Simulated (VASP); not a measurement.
# In2O3 (R-3c) in VASP: single point with PBEsol

Aim: the single point of In2O3 with PBEsol.

Program: VASP 6.6.1. These are calculated values, not measurements. Logs are shortened: lines on timing, memory, paths and dates and some standing lists are left out, and cuts for length are marked.

### 1 The cell of the first run

It takes space group R-3c (No. 167, trigonal). The conventional cell has a = 5.512 Å, b = 5.512 Å, c = 14.537 Å, α = 90.00°, β = 90.00°, γ = 120.00°. Within 2.8 Å of In (site symmetry 3) lie 6 O at 2.13 to 2.26 Å. O (site symmetry 2) has 4 In at 2.13 to 2.26 Å and 8 O at 2.82 to 3.11 Å within 3.2 Å.

### 2 Single point, PBEsol

INCAR

```
SYSTEM = In2O3
PREC = Accurate ; ENCUT = 520
EDIFF = 1E-6 ; ISMEAR = 0
SIGMA = 0.02 ; LREAL = .False.
LASPH = .True. ; NELM = 60
ALGO = Normal ; ISIF = 2
LWAVE = .False. ; LCHARG = .False.
GGA = PS ; NBANDS = 55
```

KPOINTS

```
regular mesh
0
Gamma
  6 6 6
  0 0 0
```

POSCAR

```
In2O3
1.0
    2.7562186657      1.5913035886      4.8456979698
   -2.7562186657      1.5913035886      4.8456979698
    0.0000000000     -3.1826071772      4.8456979698
In O
4 6
Direct
    0.6425528060      0.6425528060      0.6425528060
    0.8574471940      0.8574471940      0.8574471940
    0.3574471940      0.3574471940      0.3574471940
    0.1425528060      0.1425528060      0.1425528060
    0.0458555502      0.7500000000      0.4541444498
    0.7500000000      0.4541444498      0.0458555502
    0.4541444498      0.0458555502      0.7500000000
    0.9541444498      0.2500000000      0.5458555502
    0.5458555502      0.9541444498      0.2500000000
    0.2500000000      0.5458555502      0.9541444498
```

Potentials or basis: VASP PAW PBE potentials, release 64 (In_d, O).

Launch:

```
$ cat potpaw_PBE.64/In_d/POTCAR potpaw_PBE.64/O/POTCAR > POTCAR
$ mpirun -np 1 vasp_std > vasp.out
```

OUTCAR:

```text
SYSTEM = In2O3
   PREC = Accurate
   ENCUT = 520
   EDIFF = 1E-6
   ISMEAR = 0
   LREAL = .False.
   LASPH = .True.
   NELM = 60
   ISIF = 2
   GGA = PS

 ion  position               nearest neighbor table
   1  0.643  0.643  0.643-   8 2.13   9 2.13  10 2.13   7 2.26   5 2.26   6 2.26   2 3.12   3 3.26
                             3 3.26   3 3.26   2 3.62   2 3.62   2 3.62   4 4.00   4 4.00   4 4.00
   2  0.857  0.857  0.857-  10 2.13   9 2.13   8 2.13   7 2.26   5 2.26   6 2.26   1 3.12   4 3.26
                             4 3.26   4 3.26   1 3.62   1 3.62   1 3.62   3 4.00   3 4.00   3 4.00
   3  0.357  0.357  0.357-   5 2.13   7 2.13   6 2.13   9 2.26   8 2.26  10 2.26   4 3.12   1 3.26
                             1 3.26   1 3.26   4 3.62   4 3.62   4 3.62   2 4.00   2 4.00   2 4.00
   4  0.143  0.143  0.143-   6 2.13   7 2.13   5 2.13   9 2.26   8 2.26  10 2.26   3 3.12   2 3.26
                             2 3.26   2 3.26   3 3.62   3 3.62   3 3.62   1 4.00   1 4.00   1 4.00
   5  0.046  0.750  0.454-   3 2.13   4 2.13   1 2.26   2 2.26
   6  0.750  0.454  0.046-   4 2.13   3 2.13   1 2.26   2 2.26
   7  0.454  0.046  0.750-   3 2.13   4 2.13   1 2.26   2 2.26
   8  0.954  0.250  0.546-   1 2.13   2 2.13   3 2.26   4 2.26
   9  0.546  0.954  0.250-   1 2.13   2 2.13   3 2.26   4 2.26
  10  0.250  0.546  0.954-   2 2.13   1 2.13   3 2.26   4 2.26

  LATTYP: Found a trigonal (rhomboedric) cell.
 ALAT       =     5.7973940058
 COS(alpha) =     0.5479445594

  Lattice vectors:

 A1 = (   2.7562186657,   1.5913035886,   4.8456979698)
 A2 = (  -2.7562186657,   1.5913035886,   4.8456979698)
 A3 = (   0.0000000000,  -3.1826071772,   4.8456979698)

Analysis of symmetry for initial positions (statically):
=====================================================================
 Subroutine PRICEL returns:
 Original cell was already a primitive cell.

 Routine SETGRP: Setting up the symmetry group for a
 trigonal (rhombohedral) supercell.

 Subroutine GETGRP returns: Found 12 space group operations
 (whereof  6 operations were pure point group operations)
 out of a pool of 12 trial point group operations.

The static configuration has the point symmetry S_6 .
 The point group associated with its full space group is D_3d.

Analysis of symmetry for dynamics (positions and initial velocities):
=====================================================================
 Subroutine PRICEL returns:
 Original cell was already a primitive cell.

 Routine SETGRP: Setting up the symmetry group for a
 trigonal (rhombohedral) supercell.

 Subroutine GETGRP returns: Found 12 space group operations
 (whereof  6 operations were pure point group operations)
 out of a pool of 12 trial point group operations.

The dynamic configuration has the point symmetry S_6 .
 The point group associated with its full space group is D_3d.

 Subroutine INISYM returns: Found 12 space group operations
 (whereof  6 operations are pure point group operations),
 and found     1 'primitive' translations

----------------------------------------------------------------------------------------

                                     Primitive cell

  volume of cell :     127.5188

  direct lattice vectors                    reciprocal lattice vectors
     2.756218666  1.591303589  4.845697970     0.181407958  0.104735933  0.068789540
    -2.756218666  1.591303589  4.845697970    -0.181407958  0.104735933  0.068789540
     0.000000000 -3.182607177  4.845697970     0.000000000 -0.209471867  0.068789540

  length of vectors
     5.797394006  5.797394006  5.797394006     0.220477808  0.220477808  0.220477808

  position of ions in fractional coordinates (direct lattice)
     0.642552806  0.642552806  0.642552806
     0.857447194  0.857447194  0.857447194
     0.357447194  0.357447194  0.357447194
     0.142552806  0.142552806  0.142552806
     0.045855550  0.750000000  0.454144450
     0.750000000  0.454144450  0.045855550
     0.454144450  0.045855550  0.750000000
     0.954144450  0.250000000  0.545855550
     0.545855550  0.954144450  0.250000000
     0.250000000  0.545855550  0.954144450

  ion indices of the primitive-cell ions
   primitive index   ion index
                 1           1
                 2           2
                 3           3
                 4           4
                 5           5
                 6           6
                 7           7
                 8           8
                 9           9
                10          10

----------------------------------------------------------------------------------------

 KPOINTS: regular mesh

Automatic generation of k-mesh.
 Grid dimensions read from file:
 generate k-points for:    6    6    6

 Generating k-lattice:

  Cartesian coordinates                     Fractional coordinates (reciprocal lattice)
     0.030234660  0.017455989  0.011464923     0.166666667 -0.000000000  0.000000000
    -0.030234660  0.017455989  0.011464923    -0.000000000  0.166666667  0.000000000
     0.000000000 -0.034911978  0.011464923     0.000000000  0.000000000  0.166666667

  Length of vectors
     0.036746301  0.036746301  0.036746301

  Shift w.r.t. Gamma in fractional coordinates (k-lattice)
     0.000000000  0.000000000  0.000000000

 Subroutine IBZKPT returns following result:
 ===========================================

 Found     32 irreducible k-points:

 Following reciprocal coordinates:
            Coordinates               Weight
  0.000000  0.000000  0.000000      1.000000
  0.166667 -0.000000 -0.000000      6.000000
  0.333333  0.000000 -0.000000      6.000000
  0.500000 -0.000000 -0.000000      3.000000
  0.166667  0.166667 -0.000000      6.000000
  0.333333  0.166667 -0.000000     12.000000
[... 16 lines left out ...]
  0.500000  0.500000  0.166667      6.000000
 -0.333333  0.500000  0.166667     12.000000
 [... further k-points ...]
   k-points           NKPTS =     32   k-points in BZ     NKDIM =     32   number of bands    NBANDS=     55
   number of dos      NEDOS =    301   number of ions     NIONS =     10
   total plane-waves  NPLWV = 110592
   dimension x,y,z NGX =    48 NGY =   48 NGZ =   48
   dimension x,y,z NGXF=    96 NGYF=   96 NGZF=   96
   ions per type =               4   6
   NGX,Y,Z   is equivalent  to a cutoff of  13.76, 13.76, 13.76 a.u.
   NGXF,Y,Z  is equivalent  to a cutoff of  27.53, 27.53, 27.53 a.u.
 SYSTEM =  In2O3
   PREC   = accura    normal or accurate (medium, high low for compatibility)
   ISTART =      0    job   : 0-new  1-cont  2-samecut
   ICHARG =      2    charge: 1-file 2-atom 10-const
   ISPIN  =      1    spin polarized calculation?
   LNONCOLLINEAR =      F non collinear calculations
   LSORBIT =      F    spin-orbit coupling
   LASPH  =      T    aspherical Exc in radial PAW
   ENCUT  =  520.0 eV  38.22 Ry    6.18 a.u.  10.78 10.78 10.78*2*pi/ulx,y,z
   NELM   =     60;   NELMIN=  2; NELMDL= -5     # of ELM steps
   EDIFF  = 0.1E-05   stopping-criterion for ELM
   LREAL  =      F    real-space projection
   EDIFFG = 0.1E-04   stopping-criterion for IOM
   NSW    =      0    number of steps for IOM
   IBRION =     -1    ionic relax: 0-MD 1-quasi-New 2-CG
   NFREE  =      0    steps in history (QN), initial steepest desc. (CG)
   ISIF   =      2    stress and relaxation
   ISYM   =      2    0-nonsym 1-usesym 2-fastsym
   POTIM  = 0.5000    time-step for ionic-motion
   TEBEG  =    0.0;   TEEND  =   0.0 temperature during run
   PSTRESS=    0.0 pullay stress
   NELECT =      88.0000    total number of electrons
   NUPDOWN=      -1.0000    fix difference up-down
   EMIN   =  10.00;   EMAX   =-10.00  energy-range for DOS
   EFERMI =   0.00;   METHOD = LEGACY
   ISMEAR =     0;   SIGMA  =   0.02  broadening in eV -4-tet -1-fermi 0-gaus
   EFERMI_NEDOS =   21; number of points for ismear=-14 and -15
   IALGO  =     38    algorithm
   IMIX   =      4    mixing-type and parameters
     AMIX     =   0.40;   BMIX     =  1.00
     AMIX_MAG =   1.60;   BMIX_MAG =  1.00
  volume/ion in A,a.u.               =      12.75        86.05
  Fermi-wavevector in a.u.,A,eV,Ry     =   1.446697  2.733861 28.476077  2.092933
  Thomas-Fermi vector in A             =   2.564736
   LORBIT       =      0    0 simple, 1 ext, 2 COOP (PROOUT), +10 PAW based schemes
   GGA     = PS    functional components
   LHFCALC =     F    Hartree Fock is set to
   AEXX    =    0.0000 exact exchange contribution
   IVDW    =     0    specifies the selected vdW correction
   LEPSILON=     F    determine dielectric tensor
   LRPA    =     F    only Hartree local field effects (RPA)
 non-spin polarized calculation
 Gauss-broadening in eV      SIGMA  =   0.02
  energy-cutoff  :      520.00
  volume of cell :      127.52
 maximum number of plane-waves:      3452
 NGX is ok and might be reduce to    48

 number of electron      88.0000015 magnetization

 Free energy of the ion-electron system (eV)
  ---------------------------------------------------
  ext. energy  EPLUGINS =         0.00000000
  ---------------------------------------------------
  free energy    TOTEN  =       -59.38985315 eV

  energy without entropy =      -59.38985315  energy(sigma->0) =      -59.38985315

 E-fermi :   5.4893     XC(G=0): -11.4511

 val. band max:        5.3498571548   @ k =   0.3333   0.0000  -0.0000
 cond. band min:       6.4583218630   @ k =   0.0000   0.0000   0.0000
 fundamental gap:      1.1084647082
 Fermi energy:         5.4893159657

 k-point     1 :       0.0000    0.0000    0.0000
  band No.  band energies     occupation
      1     -12.1895      2.00000
      2     -11.2797      2.00000
      3     -11.2797      2.00000
      4     -11.0693      2.00000
      5     -11.0693      2.00000
      6     -10.9831      2.00000
[... 47 lines left out ...]
     54      15.0375      0.00000
[... 1333 lines left out ...]
     54      15.7431      0.00000
     55      16.4260      0.00000

 [... further k-points ...]

------------------------ aborting loop because EDIFF is reached ----------------------------------------

  FORCE on cell =-STRESS in cart. coord.  units (eV):
  Direction    XX          YY          ZZ          XY          YZ          ZX
  --------------------------------------------------------------------------------------
  -------------------------------------------------------------------------------------
  Total        0.4424330      0.4424330      0.3174967      0.0000000      0.0000000      0.0000000
  in kB        5.5588349      5.5588349      3.9891052      0.0000000      0.0000000      0.0000000
  external PRESSURE =       5.0355917 kB  Pullay stress =       0.0000000 kB

 VOLUME and BASIS-vectors are now :
 -----------------------------------------------------------------------------
  energy-cutoff  :      520.00
  volume of cell :      127.52
      direct lattice vectors                 reciprocal lattice vectors
     2.756218666  1.591303589  4.845697970     0.181407958  0.104735933  0.068789540
    -2.756218666  1.591303589  4.845697970    -0.181407958  0.104735933  0.068789540
     0.000000000 -3.182607177  4.845697970     0.000000000 -0.209471867  0.068789540

 POSITION                                       TOTAL-FORCE (eV/Angst)
 -----------------------------------------------------------------------------------
      0.00000      0.00000      9.34085         0.000000      0.000000      0.002071
      0.00000      0.00000     12.46479         0.000000      0.000000     -0.002071
      0.00000      0.00000      5.19624         0.000000      0.000000     -0.002071
      0.00000      0.00000      2.07230         0.000000      0.000000      0.002071
     -1.94078     -0.17892      6.05712        -0.002442     -0.004230     -0.000000
      0.81544      1.77022      6.05712        -0.002442      0.004230     -0.000000
      1.12533     -1.59130      6.05712         0.004885      0.000000     -0.000000
      1.94078      0.17892      8.47997         0.002442      0.004230     -0.000000
     -1.12533      1.59130      8.47997        -0.004885      0.000000     -0.000000
     -0.81544     -1.77022      8.47997         0.002442     -0.004230     -0.000000
 -----------------------------------------------------------------------------------
    total drift:                                0.000000      0.000000     -0.000000

  FREE ENERGIE OF THE ION-ELECTRON SYSTEM (eV)
  ---------------------------------------------------
  free  energy   TOTEN  =       -59.3898531473 eV

  energy  without entropy=      -59.3898531473  energy(sigma->0) =      -59.38985315
```

It took 6.5 min on 1 thread of Intel Xeon Platinum 8375C at 2.90GHz (Ice Lake), shared host; peak memory 0.41 GiB.

Results:

* Free energy: -59.3899 eV
* Pressure: 0.5 GPa
* Largest force: 0.005 eV/Å
* Band gap on the k mesh: 1.11 eV (least direct gap 1.16 eV)

Forces on the atoms (eV/Å):
```
In   0.000  0.000  0.002
In   0.000  0.000 -0.002
In   0.000  0.000 -0.002
In   0.000  0.000  0.002
O   -0.002 -0.004  0.000
O   -0.002  0.004  0.000
O    0.005  0.000  0.000
O    0.002  0.004  0.000
O   -0.005  0.000  0.000
O    0.002 -0.004  0.000
```

Caveat: the PAW data sets were made with another functional, which shifts forces and pressure a little; spin-orbit coupling is left out, which moves the levels of the heavy elements. A k mesh can miss the band edges.
